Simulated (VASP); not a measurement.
# Cr (Im-3m) in VASP: a series of runs, part 2 of 2

VASP 6.6.1.

## Step 4: Single point, LDA, non-collinear spin, typed start, spin-orbit coupling

This run uses another cell than the first one, of 10.83 Å³/atom, 0.892 times its volume.

The input, INCAR:

```
SYSTEM = Cr
ALGO = Normal
EDIFF = 1E-7
ENCUT = 520
GGA_COMPAT = .False.
ISIF = 2
ISMEAR = -1
LASPH = .True.
LCHARG = .True.
LMAXMIX = 4
LNONCOLLINEAR = .True.
LORBIT = 11
LORBMOM = .True.
LREAL = .False.
LSORBIT = .True.
LVHAR = .True.
LWAVE = .False.
MAGMOM = 0 0 1.5
NBANDS = 23
NELM = 150
PREC = Accurate
SIGMA = 0.05
```

The input, KPOINTS:

```
k-points
0
Gamma
  16 16 16
  0 0 0
```

The input, POSCAR:

```
Cr
1.0
   -1.3938677001      1.3938677001      1.3938677001
    1.3938677001     -1.3938677001      1.3938677001
    1.3938677001      1.3938677001     -1.3938677001
Cr
1
Direct
    0.0000000000      0.0000000000      0.0000000000
```

Potentials or basis: VASP PAW LDA potentials, release 64 (Cr_pv).

Run with:

```bash
$ cat potpaw_LDA.64/Cr_pv/POTCAR > POTCAR
$ mpirun -np 1 vasp_ncl > vasp.out
```

OUTCAR:

```text
SYSTEM = Cr
   EDIFF = 1E-7
   ENCUT = 520
   ISIF = 2
   ISMEAR = -1
   LASPH = .True.
   LNONCOLLINEAR = .True.
   LORBIT = 11
   LREAL = .False.
   LSORBIT = .True.
   NELM = 150
   PREC = Accurate

 ion  position               nearest neighbor table
   1  0.000  0.000  0.000-

  LATTYP: Found a body centered cubic cell.
 ALAT       =     2.7877354002

  Lattice vectors:

 A1 = (  -1.3938677001,   1.3938677001,   1.3938677001)
 A2 = (   1.3938677001,  -1.3938677001,   1.3938677001)
 A3 = (   1.3938677001,   1.3938677001,  -1.3938677001)

Analysis of symmetry for initial positions (statically):
=====================================================================
 Subroutine PRICEL returns:
 Original cell was already a primitive cell.

 Routine SETGRP: Setting up the symmetry group for a
 body centered cubic supercell.

 Subroutine GETGRP returns: Found 48 space group operations
 (whereof 48 operations were pure point group operations)
 out of a pool of 48 trial point group operations.

The static configuration has the point symmetry O_h .

Analysis of symmetry for dynamics (positions and initial velocities):
=====================================================================
 Subroutine PRICEL returns:
 Original cell was already a primitive cell.

[... 832 lines left out ...]
  free  energy   TOTEN  =       -10.6448490966 eV

  energy  without entropy=      -10.6389937097  energy(sigma->0) =      -10.64192140

 orbital moment (x)

 # of ion     p       d       tot
 ----------------------------------------
  1         0.000   0.000   0.000
 ----------------------------------------
            0.000   0.000   0.000

 orbital moment (y)

 # of ion     p       d       tot
 ----------------------------------------
  1         0.000  -0.000  -0.000
 ----------------------------------------
            0.000  -0.000  -0.000

 orbital moment (z)

 # of ion     p       d       tot
 ----------------------------------------
  1         0.000  -0.000  -0.000
 ----------------------------------------
            0.000  -0.000  -0.000

 Spin-Orbit-Coupling matrix elements

 Ion:    1  E_soc:     -0.0235872
 l=   1
     0.0000000    -0.0031805    -0.0031805
    -0.0031805     0.0000000    -0.0031805
    -0.0031805    -0.0031805     0.0000000
 l=   2
     0.0000000    -0.0001930     0.0000000    -0.0001930    -0.0005577
    -0.0001930     0.0000000    -0.0004183    -0.0001930    -0.0001394
     0.0000000    -0.0004183     0.0000000    -0.0004183     0.0000000
    -0.0001930    -0.0001930    -0.0004183     0.0000000    -0.0001394
    -0.0005577    -0.0001394     0.0000000    -0.0001394     0.0000000
 l=   3
     0.0000000     0.0000000     0.0000000     0.0000000     0.0000000     0.0000000     0.0000000
     0.0000000     0.0000000     0.0000000     0.0000000     0.0000000     0.0000000     0.0000000
     0.0000000     0.0000000     0.0000000     0.0000000     0.0000000     0.0000000     0.0000000
     0.0000000     0.0000000     0.0000000     0.0000000     0.0000000     0.0000000     0.0000000
     0.0000000     0.0000000     0.0000000     0.0000000     0.0000000     0.0000000     0.0000000
     0.0000000     0.0000000     0.0000000     0.0000000     0.0000000     0.0000000     0.0000000
     0.0000000     0.0000000     0.0000000     0.0000000     0.0000000     0.0000000     0.0000000

 total charge

# of ion       s       p       d       tot
------------------------------------------
    1        0.449   6.441   4.317  11.207

 magnetization (x)

# of ion       s       p       d       tot
------------------------------------------
    1        0.000   0.000   0.000   0.000

 magnetization (y)

# of ion       s       p       d       tot
------------------------------------------
    1        0.000   0.000  -0.000   0.000

 magnetization (z)

# of ion       s       p       d       tot
------------------------------------------
    1       -0.000  -0.000  -0.000  -0.000
```

OSZICAR:

```text
N       E                     dE             d eps       ncg     rms          rms(c)
DAV:   1     0.119909715653E+03    0.11991E+03   -0.65340E+03 25588   0.130E+03
DAV:   2    -0.790793504842E+01   -0.12782E+03   -0.12273E+03 26058   0.380E+02
DAV:   3    -0.119077325431E+02   -0.39998E+01   -0.39647E+01 30923   0.804E+01
DAV:   4    -0.119414955957E+02   -0.33763E-01   -0.33719E-01 28824   0.734E+00
DAV:   5    -0.119419086220E+02   -0.41303E-03   -0.41302E-03 28522   0.770E-01    0.141E+01
DAV:   6    -0.106639335104E+02    0.12780E+01   -0.52247E+00 27206   0.379E+01    0.250E+00
DAV:   7    -0.106581467285E+02    0.57868E-02   -0.11443E-01 26961   0.507E+00    0.125E+00
DAV:   8    -0.106489875526E+02    0.91592E-02   -0.56883E-03 29110   0.127E+00    0.695E-01
DAV:   9    -0.106448287257E+02    0.41588E-02   -0.18751E-03 27430   0.705E-01    0.145E-01
DAV:  10    -0.106448333653E+02   -0.46395E-05   -0.16804E-04 28081   0.157E-01    0.330E-02
DAV:  11    -0.106448447687E+02   -0.11403E-04   -0.54373E-06 27682   0.313E-02    0.113E-02
DAV:  12    -0.106448484921E+02   -0.37234E-05   -0.72327E-07 28991   0.789E-03    0.526E-03
DAV:  13    -0.106448490918E+02   -0.59971E-06   -0.13212E-07 26947   0.446E-03    0.108E-03
DAV:  14    -0.106448490966E+02   -0.48024E-08   -0.53994E-09 13589   0.109E-03
   1 F= -.10644849E+02 E0= -.10641921E+02  d E =-.585539E-02  mag=     0.0000    -0.0000     0.0000
```

stdout:

```text
POSCAR found type information on POSCAR Cr
 POSCAR found :  1 types and       1 ions
 scaLAPACK will be used
 LDA part: xc-table for (Slater(with rela. corr.)+CA(PZ))
 , standard interpolation
 POSCAR, INCAR and KPOINTS ok, starting setup
 FFT: planning ... GRIDC
 FFT: planning ... GRID_SOFT
 FFT: planning ... GRID
 WAVECAR not read
 entering main loop
```

Wall time 9.1 min (1 thread of AMD EPYC 7R13, shared host); peak memory 0.27 GiB.

What came out:

```yaml
Free_energy: -10.6448 eV
Pressure: 0.3 GPa
Net_moment: 0.00 μB per cell
Valence_electrons_inside_the_program's_atomic_spheres: Cr 11.21
```

Moments on the atoms (μB; x, y, z):
```
Cr  0.00 0.00 0.00
```

Caveat: the starting moments collapsed, and a magnetic state may lie lower.

## Step 5: Single point, LDA

This run uses another cell than the first one, of 10.84 Å³/atom, 0.893 times its volume.

The input, INCAR:

```
ALGO     = Normal         # electronic algorithm
EDIFF    = 1E-7           # SCF threshold, eV
ENCUT    = 520            # plane-wave cutoff, eV
ISIF     = 2              # what is computed and relaxed
ISMEAR   = -1             # smearing method
LASPH    = True           # aspherical terms in the spheres
LCHARG   = False          # write CHGCAR
LREAL    = False          # projectors in reciprocal space
LWAVE    = False          # write WAVECAR
NBANDS   = 12             # bands
NELM     = 100            # most SCF steps
PREC     = Accurate       # precision mode
SIGMA    = 0.01           # smearing width, eV
```

The input, KPOINTS:

```
k-points
0
Gamma
  16 16 16
```

The input, POSCAR:

```
Cr
1.0
   -1.3942485114      1.3942485114      1.3942485114
    1.3942485114     -1.3942485114      1.3942485114
    1.3942485114      1.3942485114     -1.3942485114
Cr
1
Direct
    0.0000000000      0.0000000000      0.0000000000
```

Run with:

```bash
$ cat potpaw_LDA.64/Cr_pv/POTCAR > POTCAR
$ mpirun -np 1 vasp_std > vasp.out
```

It took 8.4 s on 1 thread of Intel Xeon Platinum 8488C (Sapphire Rapids), shared host; peak memory 0.12 GiB.

The run converged. Its results:

```
Free energy            : -10.6297 eV
Pressure               : 0.0 GPa
Band gap on the k mesh : zero (band 6 reaches 14.42 eV, above the bottom of band 7 at 10.72 eV)
```

Levels at points of the mesh, in eV from the Fermi level:
```tsv
k point	band 4	band 5	band 6	band 7	band 8	band 9
(0.00, 0.00, 0.00)	-7.95	-0.95	-0.95	-0.95	1.22	1.22
(0.50, 0.00, 0.00)	-4.71	-2.65	1.26	1.44	1.60	3.18
(0.50, 0.50, 0.50)	-4.71	-4.71	2.75	2.75	2.75	5.43
```

Caveat: the run has no spin polarisation.

## Step 6: Single point, LDA

This run uses another cell than the first one, of 10.84 Å³/atom, 0.893 times its volume.

The input, INCAR:

```
SYSTEM = Cr
  ALGO = Normal
  EDIFF = 1E-6
  ENCUT = 520
  GGA = CA
  ISIF = 2
  ISMEAR = -1
  LASPH = .TRUE.
  LCHARG = .TRUE.
  LELF = .TRUE.
  LREAL = .FALSE.
  LVHAR = .TRUE.
  LWAVE = .FALSE.
  NBANDS = 12
  NELM = 80
  PREC = Accurate
  SIGMA = 0.03
```

The input, KPOINTS:

```
k-points
0
G
  16 16 16
  0 0 0
```

POSCAR is that of step 5.

Potentials or basis: VASP PAW LDA potentials, release 64 (Cr_pv).

Run with:

```bash
$ cat potpaw_LDA.64/Cr_pv/POTCAR > POTCAR
$ mpirun -np 1 vasp_std > vasp.out
```

Run time: 8.2 s. Hardware: 1 thread of Intel Xeon Platinum 8488C (Sapphire Rapids), shared host; peak memory 0.12 GiB.

It converged, with:

* Free energy: -10.6310 eV
* Pressure: 0.0 GPa
* Band gap on the k mesh: zero (band 6 reaches 14.43 eV, above the bottom of band 7 at 10.72 eV)

Levels at points of the mesh, in eV from the Fermi level:
| k point | band 3 | band 4 | band 5 | band 6 | band 7 | band 8 | band 9 | band 10 |
| --- | --- | --- | --- | --- | --- | --- | --- | --- |
| (0.00, 0.00, 0.00) | -42.20 | -7.96 | -0.97 | -0.97 | -0.97 | 1.21 | 1.21 | 5.42 |
| (0.50, 0.00, 0.00) | -42.21 | -4.73 | -2.66 | 1.25 | 1.43 | 1.59 | 3.17 | 5.42 |
| (0.50, 0.50, 0.50) | -42.99 | -4.72 | -4.72 | 2.74 | 2.74 | 2.74 | 5.42 | 11.25 |

Caveat: the run has no spin polarisation.

## Step 7: Summary

```tsv
cell	k mesh	smearing	gap on the mesh (eV)	pressure (GPa)
a = 2.508 Å, angles 109.5°, 1 atom	26 × 26 × 26	fermi-dirac 0.1 eV	none	-26.7
a = 2.415 Å, angles 109.5°, 1 atom	16 × 16 × 16	fermi-dirac 0.01 eV	none	0.0
a = 2.415 Å, angles 109.5°, 1 atom	16 × 16 × 16	fermi-dirac 0.03 eV	none	0.0
```

Alike in all rows: task single point; level LDA; potentials or basis VASP PAW LDA potentials, release 64 (Cr_pv); no spin polarisation; cutoff (eV) 520.

Caveats: the run has no spin polarisation.

Total energies depend on the potentials used, so only differences within one code and one set of settings carry meaning.
